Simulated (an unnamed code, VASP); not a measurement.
## Two plane-wave programs on HfAl3N

INCAR

```
ALGO = Normal
EDIFF = 1E-6
EDIFFG = -0.01
ENCUT = 600
GGA = PE
IBRION = 2
ISIF = 3
ISMEAR = 0
LASPH = T
LCHARG = F
LREAL = F
LWAVE = F
NELM = 60
NSW = 100
PREC = Accurate
SIGMA = 0.1
```

File KPOINTS:

```
k-points
0
Gamma
  12 12 10
```

Contents of POSCAR:

```
HfAl3N
1.0
    5.1197820314      0.0000000000      0.0000000000
   -2.5598910157      4.4338613011      0.0000000000
    0.0000000000      0.0000000000      4.1550299788
Hf Al N
1 3 1
Direct
    0.0000000000      0.0000000000      0.5000000000
    0.5000000000      0.0000000000      0.0000000000
    0.0000000000      0.5000000000      0.0000000000
    0.5000000000      0.5000000000      0.0000000000
    0.0000000000      0.0000000000      0.0000000000
```

Input for the unnamed code:

```yaml
crystal:
  lattice:
    - [5.1197820314, 0.0, 0.0]
    - [-2.5598910157, 4.4338613011, 0.0]
    - [0.0, 0.0, 4.1550299788]
  atoms:
    - { symbol: Hf, position: [0.0, 0.0, 0.5] }
    - { symbol: Al, position: [0.5, 0.0, 0.0] }
    - { symbol: Al, position: [0.0, 0.5, 0.0] }
    - { symbol: Al, position: [0.5, 0.5, 0.0] }
    - { symbol: "N", position: [0.0, 0.0, 0.0] }
basis:
  ecutwfc: 420
kpoints:
  mp_grid: { grid: [12, 12, 10] }
hamiltonian:
  xc: pbe
scf:
  occupations: { method: gaussian, width: 0.1 }
output:
  forces: true
  stress: true
  eigenvalues: true
relax:
  adjacent_minimum: "off"
  f_tol: 0.01
  max_steps: 80
  cell: { stress_tol: 0.05 }
```

Alike in both runs: task relaxation of cell and atoms; functional PBE; k mesh 12 × 12 × 10; occupations gaussian, width 0.1 eV; no spin polarisation.

|  | VASP | unnamed code |
| --- | --- | --- |
| version | VASP 6.6.1 | unnamed code |
| potentials or method | VASP PAW PBE potentials, release 64 (Hf_pv, Al, N) | scalar-relativistic, plane waves, PAW |
| plane-wave cutoff (eV) | 600 | 420 |
| valence electrons in the cell | 24 | 40 |

|  | VASP | unnamed code | unnamed code less VASP |
| --- | --- | --- | --- |
| gap on the k mesh at the Fermi level, each at its own relaxed structure (eV) | none | none | - |
| relaxed volume (Å³/atom) | 18.85 | 18.91 | +0.059 |
| relaxed length of the cell vector where the two differ most in proportion (Å) | 4.138 | 4.145 | +0.0077 |

A gap of «none» marks a metal or a gap that the smearing closes. VASP's potentials hold 24 valence electrons a cell and the unnamed code's 40, so a difference there can come from the potentials and not from the codes.

Neither program's run includes spin-orbit coupling.

How long it took:

|  | unnamed code | VASP |
| --- | --- | --- |
| wall time | 81 s | not given |
| run on | 1 thread | 1 core |
| processor | Intel Xeon at 2.7 GHz | AMD EPYC 7R32 (Zen 2) |
| launch command | `dft run input.yaml --threads 1 --pin off --max-ram 2560MiB --backend cpu --events-out ev --progress --plain --runs-dir out` | `mpirun -np 1 vasp_std > vasp.out` |

Each time is that of a single run on a shared host, so it is rough. The unnamed code's time covers its whole relaxation, of 5 steps. The unnamed code was a development build.
